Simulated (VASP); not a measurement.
## Mg (a cell with a defect): single point with r2SCAN

System: Mg (a cell with a defect).

```
Mg
1.0
     6.42000    0.00000    0.00000
    -4.81500    8.33982    0.00000
     0.00000    0.00000    5.21304
Mg
13
Cartesian
  0.0253 -0.0453 0.0961
  -0.0990 1.7767 2.3868
  -1.6507 2.6408 -0.6071
  -1.5139 4.9601 2.6916
  -3.2118 5.3490 0.0832
  -3.6820 6.9916 2.6541
  3.1619 -0.2648 0.7241
  3.5450 2.5938 1.8154
  1.2667 2.8897 0.0745
  1.4662 4.4213 2.7954
  0.0637 5.5984 0.1917
  -0.1252 7.5632 3.0662
  2.3942 0.9523 3.5978
```

```
Program                : VASP 6.6.1
Task                   : single point
Functional             : r2SCAN
Potentials or basis    : VASP PAW PBE potentials, release 64 (Mg)
Cutoff                 : 520 eV
k mesh                 : 2 × 2 × 2
Occupations            : fermi-dirac, width 0.1 eV
Spin                   : no spin polarisation
Dipole correction      : no
Further INCAR settings : ALGO = Normal; EDIFF = 1e-07; NBANDS = 25
```

- Pressure: 3.9 GPa
- Largest force: 0.036 eV/Å
- Band gap on the k mesh: zero (bands 13 and 14 overlap by 2.75 eV)

Forces on the atoms (eV/Å):
```
Mg   0.007 -0.002  0.000
Mg   0.026 -0.022  0.004
Mg  -0.010  0.026  0.006
Mg  -0.003 -0.010 -0.001
Mg   0.016  0.013  0.026
Mg  -0.003  0.012 -0.028
Mg  -0.010  0.001  0.015
Mg  -0.009  0.009 -0.030
Mg   0.013 -0.023  0.017
Mg  -0.011 -0.015  0.005
Mg  -0.019  0.012  0.003
Mg   0.007 -0.027  0.008
Mg  -0.004  0.026 -0.024
```

Stress tensor (GPa, compression positive):
```
 0.85  0.38 -0.42
 0.38  2.26  0.03
-0.42  0.03  8.45
```

Levels at points of the mesh, in eV from the Fermi level:
| k point | band 11 | band 12 | band 13 | band 14 | band 15 | band 16 |
| --- | --- | --- | --- | --- | --- | --- |
| (0.00, 0.00, 0.00) | -0.37 | -0.02 | 0.04 | 0.30 | 0.34 | 1.28 |
| (0.50, 0.00, 0.00) | -0.64 | -0.51 | -0.33 | -0.02 | 0.07 | 0.20 |
| (0.00, 0.50, 0.00) | -1.33 | -0.91 | -0.60 | -0.26 | 1.58 | 1.70 |
| (0.50, 0.50, 0.00) | 0.27 | 0.45 | 0.57 | 0.69 | 0.73 | 0.87 |
| (0.00, 0.00, 0.50) | -1.50 | -1.34 | -1.02 | -0.72 | 0.85 | 0.90 |
| (0.50, 0.00, 0.50) | -0.97 | -0.76 | 0.39 | 0.42 | 0.67 | 0.86 |
| (0.00, 0.50, 0.50) | -1.44 | -1.30 | -1.06 | -0.80 | -0.72 | -0.65 |
| (0.50, 0.50, 0.50) | -2.32 | -2.25 | 1.96 | 2.00 | 2.07 | 2.29 |

Run time: 6.9 min on 1 thread of AMD EPYC 9755 128-Core Processor, on a shared host, peak memory 0.35 GiB.

Caveat: the k points lie up to 0.60 Å⁻¹ apart, too coarse for converged energies and pressures of a metal; the PAW data sets were made with another functional, which shifts forces and pressure a little.
